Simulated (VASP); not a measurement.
A run of VASP 6.6.1 is set up as follows.

Contents of INCAR:

```
SYSTEM = HCl
ALGO     = Normal         ! electronic algorithm
EDIFF    = 1E-7           ! SCF threshold, eV
ENCUT    = 520            ! plane-wave cutoff, eV
GGA      = PS             ! functional
ISIF     = 2              ! what is computed and relaxed
ISMEAR   = 0              ! smearing method
LASPH    = .TRUE.         ! aspherical terms in the spheres
LCHARG   = .FALSE.        ! write CHGCAR
LREAL    = .FALSE.        ! projectors in reciprocal space
LWAVE    = .FALSE.        ! write WAVECAR
NBANDS   = 11             ! bands
NELM     = 80             ! most SCF steps
PREC     = Accurate       ! precision mode
SIGMA    = 0.15           ! smearing width, eV
```

File KPOINTS:

```
k-points
0
G
  16 16 16
  0 0 0
```

Contents of POSCAR:

```
HCl
1.0
    0.0000000000      2.6750000000      2.8550000000
    2.7350625000      0.0000000000      2.8550000000
    2.7350625000      2.6750000000      0.0000000000
H Cl
1 1
Direct
    0.0000000000      0.0000000000      0.0000000000
    0.5000000000      0.5000000000      0.5000000000
```

Potentials or basis: VASP PAW PBE potentials, release 64 (H, Cl).

Run with:

```console
$ cat potpaw_PBE.64/H/POTCAR potpaw_PBE.64/Cl/POTCAR > POTCAR
$ mpirun -np 1 vasp_std > vasp.out
```

Predict the pressure.

-10.2 GPa.

Predict the band gap on the k mesh.

zero (bands 4 and 5 overlap by 0.11 eV).

Stress tensor (GPa, compression positive):
```
-10.58   0.00   0.00
  0.00 -12.42   0.00
  0.00   0.00  -7.71
```

Caveat: the cell differs from its parent crystal (strain +0.0875 x Voigt [1, 0, 0, 0, 0, 0]); the cell stands under tension; the nearest neighbours stand farther apart than a usual bond; semilocal functionals underestimate gaps, and a narrow one can read as zero; the PAW data sets were made with another functional, which shifts forces and pressure a little.

The PBEsol single point behind this (2 atoms in its input) took 3.5 min of wall time on one MPI rank of Intel Xeon Platinum 8259CL (Skylake/Cascade Lake). The host was shared with other jobs.
